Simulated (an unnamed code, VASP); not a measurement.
One calculation of CaB6, two programs

```
CELL_PARAMETERS angstrom
4.13522 0.00000 0.00000
0.00000 4.13522 0.00000
0.00000 0.00000 4.13522
ATOMIC_POSITIONS crystal
Ca 0.50000 0.50000 0.50000
B 0.00000 0.00000 0.29811
B 0.00000 0.00000 0.70189
B 0.29811 0.00000 0.00000
B 0.70189 0.00000 0.00000
B 0.00000 0.29811 0.00000
B 0.00000 0.70189 0.00000
```

Alike in both runs: task relaxation of cell and atoms; functional r2SCAN; k mesh 8 × 8 × 8; occupations gaussian, width 0.01 eV; no spin polarisation.

|  | VASP | unnamed code |
| --- | --- | --- |
| version | VASP 6.6.1 | unnamed code |
| potentials or method | VASP PAW PBE potentials, release 64 (Ca_sv, B) | scalar-relativistic, plane waves, PAW |
| plane-wave cutoff (eV) | 600 | 500 |
| valence electrons in the cell | 28 | 28 |

The unnamed code gave:

| Item | Value |
| --- | --- |
| gap on the k mesh at the Fermi level, each at its own relaxed structure (eV) | 0.07 |
| relaxed volume (Å³/atom) | 10.11 |
| relaxed length of the cell vector where the two differ most in proportion (Å) | 4.137 |

Task: Estimate VASP's values.

Result: gap on the k mesh at the Fermi level, each at its own relaxed structure (eV): 0.07; relaxed volume (Å³/atom): 10.13; relaxed length of the cell vector where the two differ most in proportion (Å): 4.139.

VASP's potentials were made for PBE, not for r2SCAN.

Cost of the runs:

|  | VASP | unnamed code |
| --- | --- | --- |
| wall time | not given | 21 s |
| run on | 1 core | 4 threads |
| processor | Intel Xeon 8259CL | Intel Xeon at 2.5 GHz (Skylake/Cascade Lake) |
| launch command | `mpirun -np 1 vasp_std > vasp.out` | `dft run input.yaml --threads 4 --pin off --max-ram 10240MiB --backend cpu --events-out ev --progress --plain --runs-dir out` |

Each time is that of a single run on a host shared with other jobs, which can slow it. The unnamed code's time covers its whole relaxation, of 4 steps. The unnamed code was a development build. These times show the scale of the cost.
